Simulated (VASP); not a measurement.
A run of VASP 6.6.1 is set up as follows.

File INCAR:

```
SYSTEM = ZnSe
ALGO     = Normal         ! electronic algorithm
EDIFF    = 1E-6           ! SCF threshold, eV
ENCUT    = 520            ! plane-wave cutoff, eV
GGA      = PE             ! functional
ISIF     = 2              ! what is computed and relaxed
ISMEAR   = -1             ! smearing method
LASPH    = .True.         ! aspherical terms in the spheres
LCHARG   = .False.        ! write CHGCAR
LREAL    = .False.        ! projectors in reciprocal space
LWAVE    = .False.        ! write WAVECAR
NBANDS   = 26             ! bands
NELM     = 100            ! most SCF steps
PREC     = Accurate       ! precision mode
SIGMA    = 0.02           ! smearing width, eV
```

Contents of KPOINTS:

```
k-points
0
Gamma
  6 5 6
  0 0 0
```

File POSCAR:

```
ZnSe
1.0
   -2.8663503076      2.8663503076      0.0000000000
    0.0000000000      0.0000000000      5.7327006153
    2.8663503076      2.8663503076      0.0000000000
Zn Se
2 2
Direct
    0.0000000000      0.0000000000      0.0000000000
    0.5000000000      0.5000000000      0.5000000000
    0.0000000000      0.2500000000      0.5000000000
    0.5000000000      0.7500000000      0.0000000000
```

Potentials or basis: VASP PAW PBE potentials, release 64 (Zn, Se).

Run with:

```sh
$ cat potpaw_PBE.64/Zn/POTCAR potpaw_PBE.64/Se/POTCAR > POTCAR
$ mpirun -np 1 vasp_std > vasp.out
```

Estimate the band gap on the k mesh.

1.15 eV.

What does it give for the pressure?

0.2 GPa.

The PBE single point behind this (4 atoms in its input) took 1.9 min of wall time on one MPI rank of Intel Xeon Platinum 8259CL (Skylake/Cascade Lake). The host was shared with other jobs.
